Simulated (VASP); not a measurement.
# SnSeO in VASP: settings compared

SnSeO is run at these levels: PBE, PBEsol; tasks: single point.

Program: VASP 6.6.1. These are calculated values, not measurements. Logs are shortened: lines on timing, memory, paths and dates and some standing lists are left out, and cuts for length are marked.

## (1) The cell of the first run

The cell holds a slab with vacuum, 3 atoms: a = 3.413 Å, b = 3.413 Å, c = 29.709 Å, α = 90.00°, β = 90.00°, γ = 120.00°.

## (2) Single point, PBE

INCAR reads:

```
SYSTEM = SnSeO
PREC = Accurate
ENCUT = 520
EDIFF = 1E-6
ISMEAR = -1
SIGMA = 0.2
LREAL = .False.
LASPH = .True.
NELM = 120
ALGO = Normal
ISIF = 2
LWAVE = .False.
LCHARG = .True.
LDIPOL = .True.
IDIPOL = 3
DIPOL = 0.5 0.5 0.303
GGA = PE
LELF = .True.
LVHAR = .True.
LVACPOTAV = .True.
NBANDS = 20
GGA_COMPAT = .False.
NELMDL = -8
```

KPOINTS reads:

```
Automatic mesh
0
Gamma
  6 6 1
  0 0 0
```

POSCAR reads:

```
SnSeO
1.0
    3.4132070511      0.0000000000      0.0000000000
   -1.7066035255      2.9559240146      0.0000000000
    0.0000000000      0.0000000000     29.7091691608
Sn O Se
1 1 1
Direct
    0.3333333333      0.6666666667      0.3123265743
    0.6666666667      0.3333333333      0.3466445678
    0.6666666667      0.3333333333      0.2498391937
```

Potentials or basis: VASP PAW PBE potentials, release 64 (Sn_d, O, Se).

Started as:

```bash
$ cat potpaw_PBE.64/Sn_d/POTCAR potpaw_PBE.64/O/POTCAR potpaw_PBE.64/Se/POTCAR > POTCAR
$ mpirun -np 1 vasp_std > vasp.out
```

OUTCAR:

```text
SYSTEM = SnSeO
   PREC = Accurate
   ENCUT = 520
   EDIFF = 1E-6
   ISMEAR = -1
   LREAL = .False.
   LASPH = .True.
   NELM = 120
   ISIF = 2
   GGA = PE
   NELMDL = -8

 ion  position               nearest neighbor table
   1  0.333  0.667  0.312-   2 2.22   2 2.22   2 2.22   3 2.71   3 2.71   3 2.71
   2  0.667  0.333  0.347-   1 2.22   1 2.22   1 2.22
   3  0.667  0.333  0.250-   1 2.71   1 2.71   1 2.71

  LATTYP: Found a hexagonal cell.
 ALAT       =     3.4132070511
 C/A-ratio  =     8.7041801789

  Lattice vectors:

 A1 = (   3.4132070511,   0.0000000000,   0.0000000000)
 A2 = (  -1.7066035255,   2.9559240146,   0.0000000000)
 A3 = (   0.0000000000,   0.0000000000,  29.7091691608)

Analysis of symmetry for initial positions (statically):
=====================================================================
 Subroutine PRICEL returns:
 Original cell was already a primitive cell.

 Routine SETGRP: Setting up the symmetry group for a
 hexagonal supercell.

 Subroutine GETGRP returns: Found  6 space group operations
 (whereof  6 operations were pure point group operations)
 out of a pool of 24 trial point group operations.

The static configuration has the point symmetry C_3v.

Analysis of symmetry for dynamics (positions and initial velocities):
=====================================================================
 Subroutine PRICEL returns:
 Original cell was already a primitive cell.

 Routine SETGRP: Setting up the symmetry group for a
 hexagonal supercell.

 Subroutine GETGRP returns: Found  6 space group operations
 (whereof  6 operations were pure point group operations)
 out of a pool of 24 trial point group operations.

The dynamic configuration has the point symmetry C_3v.

 Subroutine INISYM returns: Found  6 space group operations
 (whereof  6 operations are pure point group operations),
 and found     1 'primitive' translations

----------------------------------------------------------------------------------------

                                     Primitive cell

  volume of cell :     299.7412

  direct lattice vectors                    reciprocal lattice vectors
     3.413207051  0.000000000  0.000000000     0.292979589  0.169151845  0.000000000
    -1.706603526  2.955924015  0.000000000     0.000000000  0.338303689  0.000000000
     0.000000000  0.000000000 29.709169161     0.000000000  0.000000000  0.033659642

  length of vectors
     3.413207051  3.413207051 29.709169161     0.338303689  0.338303689  0.033659642
[... 66 lines left out ...]
   LREAL  =      F    real-space projection
   EDIFFG = 0.1E-04   stopping-criterion for IOM
   NSW    =      0    number of steps for IOM
   IBRION =     -1    ionic relax: 0-MD 1-quasi-New 2-CG
   NFREE  =      0    steps in history (QN), initial steepest desc. (CG)
   ISIF   =      2    stress and relaxation
   ISYM   =      2    0-nonsym 1-usesym 2-fastsym
   POTIM  = 0.5000    time-step for ionic-motion
   TEBEG  =    0.0;   TEEND  =   0.0 temperature during run
   PSTRESS=    0.0 pullay stress
   NELECT =      26.0000    total number of electrons
   NUPDOWN=      -1.0000    fix difference up-down
   EMIN   =  10.00;   EMAX   =-10.00  energy-range for DOS
   EFERMI =   0.00;   METHOD = LEGACY
   ISMEAR =    -1;   SIGMA  =   0.20  broadening in eV -4-tet -1-fermi 0-gaus
   EFERMI_NEDOS =   21; number of points for ismear=-14 and -15
   IALGO  =     38    algorithm
   IMIX   =      4    mixing-type and parameters
     AMIX     =   0.40;   BMIX     =  1.00
     AMIX_MAG =   1.60;   BMIX_MAG =  1.00
  volume/ion in A,a.u.               =      99.91       674.25
  Fermi-wavevector in a.u.,A,eV,Ry     =   0.724687  1.369460  7.145389  0.525171
  Thomas-Fermi vector in A             =   1.815219
   LORBIT       =      0    0 simple, 1 ext, 2 COOP (PROOUT), +10 PAW based schemes
   GGA     = PE    functional components
   LHFCALC =     F    Hartree Fock is set to
   AEXX    =    0.0000 exact exchange contribution
   IVDW    =     0    specifies the selected vdW correction
   LEPSILON=     F    determine dielectric tensor
   LRPA    =     F    only Hartree local field effects (RPA)
 non-spin polarized calculation
  energy-cutoff  :      520.00
  volume of cell :      299.74
 maximum number of plane-waves:      8107
 NGX is ok and might be reduce to    28
   NGX = 13   NGY = 13   NGZ =111

 number of electron      26.0000005 magnetization

 dipolmoment           0.000000      0.000000      0.047137 electrons x Angstroem

 Free energy of the ion-electron system (eV)
  ---------------------------------------------------
  ext. energy  EPLUGINS =         0.00000000
  ---------------------------------------------------
  free energy    TOTEN  =       -13.49144519 eV

  energy without entropy =      -13.35287106  energy(sigma->0) =      -13.42215813

 E-fermi :  -3.3348     XC(G=0):  -2.2991

 val. band max:       -3.4282645380   @ k =   0.1667   0.0000   0.0000
 cond. band min:      -3.2871004895   @ k =   0.1667   0.0000   0.0000
 fundamental gap:      0.1411640485
 Fermi energy:        -3.3347971251

 k-point     1 :       0.0000    0.0000    0.0000
  band No.  band energies     occupation
      1     -25.6643      2.00000
      2     -25.6643      2.00000
      3     -25.6414      2.00000
      4     -25.5317      2.00000
      5     -25.5317      2.00000
      6     -22.3765      2.00000
[... 150 lines left out ...]
     19       5.9435      0.00000
     20       6.2990      0.00000

------------------------ aborting loop because EDIFF is reached ----------------------------------------

  FORCE on cell =-STRESS in cart. coord.  units (eV):
  Direction    XX          YY          ZZ          XY          YZ          ZX
  --------------------------------------------------------------------------------------
  -------------------------------------------------------------------------------------
  Total        1.1110745      1.1110745      1.8235887      0.0000000      0.0000000     -0.0000000
  in kB        5.9389186      5.9389186      9.7474514      0.0000000      0.0000000     -0.0000000
  external PRESSURE =       7.2084296 kB  Pullay stress =       0.0000000 kB

 VOLUME and BASIS-vectors are now :
 -----------------------------------------------------------------------------
  energy-cutoff  :      520.00
  volume of cell :      299.74
      direct lattice vectors                 reciprocal lattice vectors
     3.413207051  0.000000000  0.000000000     0.292979589  0.169151845  0.000000000
    -1.706603526  2.955924015  0.000000000     0.000000000  0.338303689  0.000000000
     0.000000000  0.000000000 29.709169161     0.000000000  0.000000000  0.033659642

 POSITION                                       TOTAL-FORCE (eV/Angst)
 -----------------------------------------------------------------------------------
     -0.00000      1.97062      9.27896        -0.000000      0.000000      0.581305
      1.70660      0.98531     10.29852         0.000000     -0.000000      0.270518
      1.70660      0.98531      7.42251         0.000000     -0.000000     -0.851823
 -----------------------------------------------------------------------------------
    total drift:                               -0.000000     -0.000000      0.000685

  FREE ENERGIE OF THE ION-ELECTRON SYSTEM (eV)
  ---------------------------------------------------
  free  energy   TOTEN  =       -13.4914451906 eV

  energy  without entropy=      -13.3528710612  energy(sigma->0) =      -13.42215813

 vacuum level on the upper side and lower side of the slab         2.585         1.742
```

stdout:

```text
POSCAR found type information on POSCAR SnO Se
 POSCAR found :  3 types and       3 ions
 scaLAPACK will be used
 LDA part: xc-table for (Slater+PW92), standard interpolation
 POSCAR, INCAR and KPOINTS ok, starting setup
 FFT: planning ... GRIDC
 FFT: planning ... GRID_SOFT
 FFT: planning ... GRID
 WAVECAR not read
 entering main loop
 -----------------------------------------------------------------------------
|                                                                             |
|           W    W    AA    RRRRR   N    N  II  N    N   GGGG   !!!           |
|           W    W   A  A   R    R  NN   N  II  NN   N  G    G  !!!           |
|           W    W  A    A  R    R  N N  N  II  N N  N  G       !!!           |
|           W WW W  AAAAAA  RRRRR   N  N N  II  N  N N  G  GGG   !            |
|           WW  WW  A    A  R   R   N   NN  II  N   NN  G    G                |
|           W    W  A    A  R    R  N    N  II  N    N   GGGG   !!!           |
|                                                                             |
|     Did not find any points to average over, which means that no vacuum     |
|     field-free region was found. Please increase the size of  your cell     |
|     in the dimension of the dipole correction to obtain accurate            |
|     workfunction values.                                                    |
|                                                                             |
 -----------------------------------------------------------------------------
```

It took 49 s on 1 thread of Intel Xeon 6975P-C (Granite Rapids), shared host; peak memory 0.43 GiB.

Results:

| Item | Value |
| --- | --- |
| Free energy | -13.4914 eV |
| Largest force | 0.852 eV/Å |
| Band gap on the k mesh | zero (bands 13 and 14 overlap by 0.31 eV) |

Forces on the atoms (eV/Å):
```
Sn   0.000  0.000  0.581
O    0.000  0.000  0.271
Se   0.000  0.000 -0.852
```

Caveat: spin-orbit coupling is left out, which moves the levels of the heavy elements.

## (3) Single point, PBEsol

INCAR reads:

```
PREC = Accurate ; ENCUT = 520
EDIFF = 1E-6 ; ISMEAR = -1
SIGMA = 0.02 ; LREAL = F
LASPH = T ; NELM = 120
ALGO = Normal ; ISIF = 2
LWAVE = F ; LCHARG = F
LDIPOL = T ; IDIPOL = 3
DIPOL = 0.5 0.5 0.303 ; GGA = PS
NBANDS = 20 ; GGA_COMPAT = F
NELMDL = -8
```

KPOINTS reads:

```
regular mesh
0
Gamma
  6 6 1
```

POSCAR is that of step 2.

Potentials or basis: VASP PAW PBE potentials, release 64 (Sn_d, O, Se).

Started as:

```bash
$ cat potpaw_PBE.64/Sn_d/POTCAR potpaw_PBE.64/O/POTCAR potpaw_PBE.64/Se/POTCAR > POTCAR
$ mpirun -np 1 vasp_std > vasp.out
```

OUTCAR:

```text
PREC = Accurate
   ENCUT = 520
   EDIFF = 1E-6
   ISMEAR = -1
   LREAL = F
   LASPH = T
   NELM = 120
   ISIF = 2
   GGA = PS
   NELMDL = -8

 ion  position               nearest neighbor table
   1  0.333  0.667  0.312-   2 2.22   2 2.22   2 2.22   3 2.71   3 2.71   3 2.71
   2  0.667  0.333  0.347-   1 2.22   1 2.22   1 2.22
   3  0.667  0.333  0.250-   1 2.71   1 2.71   1 2.71

  LATTYP: Found a hexagonal cell.
 ALAT       =     3.4132070511
 C/A-ratio  =     8.7041801789

  Lattice vectors:

 A1 = (   3.4132070511,   0.0000000000,   0.0000000000)
 A2 = (  -1.7066035255,   2.9559240146,   0.0000000000)
 A3 = (   0.0000000000,   0.0000000000,  29.7091691608)

Analysis of symmetry for initial positions (statically):
=====================================================================
 Subroutine PRICEL returns:
 Original cell was already a primitive cell.

 Routine SETGRP: Setting up the symmetry group for a
 hexagonal supercell.

 Subroutine GETGRP returns: Found  6 space group operations
 (whereof  6 operations were pure point group operations)
 out of a pool of 24 trial point group operations.

The static configuration has the point symmetry C_3v.

Analysis of symmetry for dynamics (positions and initial velocities):
=====================================================================
 Subroutine PRICEL returns:
 Original cell was already a primitive cell.

 Routine SETGRP: Setting up the symmetry group for a
 hexagonal supercell.

 Subroutine GETGRP returns: Found  6 space group operations
 (whereof  6 operations were pure point group operations)
 out of a pool of 24 trial point group operations.

The dynamic configuration has the point symmetry C_3v.

 Subroutine INISYM returns: Found  6 space group operations
 (whereof  6 operations are pure point group operations),
[... 99 lines left out ...]
     AMIX     =   0.40;   BMIX     =  1.00
     AMIX_MAG =   1.60;   BMIX_MAG =  1.00
  volume/ion in A,a.u.               =      99.91       674.25
  Fermi-wavevector in a.u.,A,eV,Ry     =   0.724687  1.369460  7.145389  0.525171
  Thomas-Fermi vector in A             =   1.815219
   LORBIT       =      0    0 simple, 1 ext, 2 COOP (PROOUT), +10 PAW based schemes
   GGA     = PS    functional components
   LHFCALC =     F    Hartree Fock is set to
   AEXX    =    0.0000 exact exchange contribution
   IVDW    =     0    specifies the selected vdW correction
   LEPSILON=     F    determine dielectric tensor
   LRPA    =     F    only Hartree local field effects (RPA)
 non-spin polarized calculation
  energy-cutoff  :      520.00
  volume of cell :      299.74
 maximum number of plane-waves:      8107
 NGX is ok and might be reduce to    28
   NGX = 13   NGY = 13   NGZ =111

 number of electron      26.0000005 magnetization

 dipolmoment           0.000000      0.000000      0.045046 electrons x Angstroem

 Free energy of the ion-electron system (eV)
  ---------------------------------------------------
  ext. energy  EPLUGINS =         0.00000000
  ---------------------------------------------------
  free energy    TOTEN  =       -14.50259083 eV

  energy without entropy =      -14.49449104  energy(sigma->0) =      -14.49854093

 E-fermi :  -3.3807     XC(G=0):  -2.3026

 val. band max:       -3.4046140058   @ k =   0.1667   0.0000   0.0000
 cond. band min:      -3.3725523717   @ k =   0.1667   0.0000   0.0000
 fundamental gap:      0.0320616341
 Fermi energy:        -3.3807302459

 k-point     1 :       0.0000    0.0000    0.0000
  band No.  band energies     occupation
      1     -25.6154      2.00000
      2     -25.6154      2.00000
      3     -25.5953      2.00000
      4     -25.4809      2.00000
      5     -25.4809      2.00000
      6     -22.3891      2.00000
[... 150 lines left out ...]
     19       5.9541      0.00000
     20       6.2830      0.00000

------------------------ aborting loop because EDIFF is reached ----------------------------------------

 vacuum level on the upper side and lower side of the slab       (xc-potential included)         0.391        -0.403

  FORCE on cell =-STRESS in cart. coord.  units (eV):
  Direction    XX          YY          ZZ          XY          YZ          ZX
  --------------------------------------------------------------------------------------
  -------------------------------------------------------------------------------------
  Total       -0.2956938     -0.2956938      0.6065190     -0.0000000      0.0000000     -0.0000000
  in kB       -1.5805434     -1.5805434      3.2419668     -0.0000000      0.0000000     -0.0000000
  external PRESSURE =       0.0269600 kB  Pullay stress =       0.0000000 kB

 VOLUME and BASIS-vectors are now :
 -----------------------------------------------------------------------------
  energy-cutoff  :      520.00
  volume of cell :      299.74
      direct lattice vectors                 reciprocal lattice vectors
     3.413207051  0.000000000  0.000000000     0.292979589  0.169151845  0.000000000
    -1.706603526  2.955924015  0.000000000     0.000000000  0.338303689  0.000000000
     0.000000000  0.000000000 29.709169161     0.000000000  0.000000000  0.033659642

 POSITION                                       TOTAL-FORCE (eV/Angst)
 -----------------------------------------------------------------------------------
     -0.00000      1.97062      9.27896         0.000000     -0.000000      0.288693
      1.70660      0.98531     10.29852        -0.000000      0.000000      0.037041
      1.70660      0.98531      7.42251        -0.000000      0.000000     -0.325734
 -----------------------------------------------------------------------------------
    total drift:                               -0.000000     -0.000000      0.000690

  FREE ENERGIE OF THE ION-ELECTRON SYSTEM (eV)
  ---------------------------------------------------
  free  energy   TOTEN  =       -14.5025908313 eV

  energy  without entropy=      -14.4944910370  energy(sigma->0) =      -14.49854093

 vacuum level on the upper side and lower side of the slab         2.545         1.737
```

OSZICAR:

```text
N       E                     dE             d eps       ncg     rms          rms(c)
DAV:   1     0.201502136409E+03    0.20150E+03   -0.11128E+04   328   0.103E+03
DAV:   2     0.144256550187E+02   -0.18708E+03   -0.17793E+03   376   0.230E+02
DAV:   3    -0.155082014926E+02   -0.29934E+02   -0.29810E+02   368   0.108E+02
[... 18 lines left out ...]
DAV:  22    -0.145025769631E+02   -0.17515E-04   -0.14977E-06   292   0.442E-03    0.229E-03
DAV:  23    -0.145025825051E+02   -0.55419E-05   -0.37799E-07   288   0.342E-03    0.161E-03
DAV:  24    -0.145025880623E+02   -0.55572E-05   -0.21838E-07   292   0.244E-03    0.119E-03
DAV:  25    -0.145025900149E+02   -0.19526E-05   -0.38854E-08   280   0.921E-04    0.513E-04
DAV:  26    -0.145025908313E+02   -0.81640E-06   -0.22311E-08   260   0.900E-04
   1 F= -.14502591E+02 E0= -.14498541E+02  d E =-.809979E-02
```

stdout:

```text
POSCAR found type information on POSCAR SnO Se
 POSCAR found :  3 types and       3 ions
 scaLAPACK will be used
 -----------------------------------------------------------------------------
|                                                                             |
|                                                                             |
|     You enforced a specific xc type in the INCAR file but a different       |
|     I HOPE YOU KNOW WHAT YOU ARE DOING!                                     |
|                                                                             |
 -----------------------------------------------------------------------------

 LDA part: xc-table for (Slater+PW92), standard interpolation
 POSCAR, INCAR and KPOINTS ok, starting setup
 FFT: planning ... GRIDC
 FFT: planning ... GRID_SOFT
 FFT: planning ... GRID
 WAVECAR not read
 entering main loop
```

Wall time 54 s (1 thread of Intel Xeon 6975P-C (Granite Rapids), shared host); peak memory 0.42 GiB.

Results:

| Item | Value |
| --- | --- |
| Free energy | -14.5026 eV |
| Largest force | 0.326 eV/Å |
| Band gap on the k mesh | zero (bands 13 and 14 overlap by 0.42 eV) |

Forces in eV/Å, atoms in the order of the input:
```
Sn   0.000  0.000  0.289
O    0.000  0.000  0.037
Se   0.000  0.000 -0.326
```

Levels at points of the mesh, in eV from the Fermi level:
| k point | band 10 | band 11 | band 12 | band 13 | band 14 | band 15 | band 16 | band 17 |
| --- | --- | --- | --- | --- | --- | --- | --- | --- |
| (0.00, 0.00, 0.00) | -3.55 | -2.38 | -1.12 | 0.43 | 0.43 | 3.84 | 4.94 | 5.39 |
| (0.50, 0.00, 0.00) | -4.76 | -4.43 | -1.43 | -0.93 | 0.39 | 1.91 | 4.67 | 6.39 |

Caveat: the PAW data sets were made with another functional, which shifts forces and pressure a little; spin-orbit coupling is left out, which moves the levels of the heavy elements.

The gap in the log of VASP goes by the Fermi energy; the results here count the filled bands.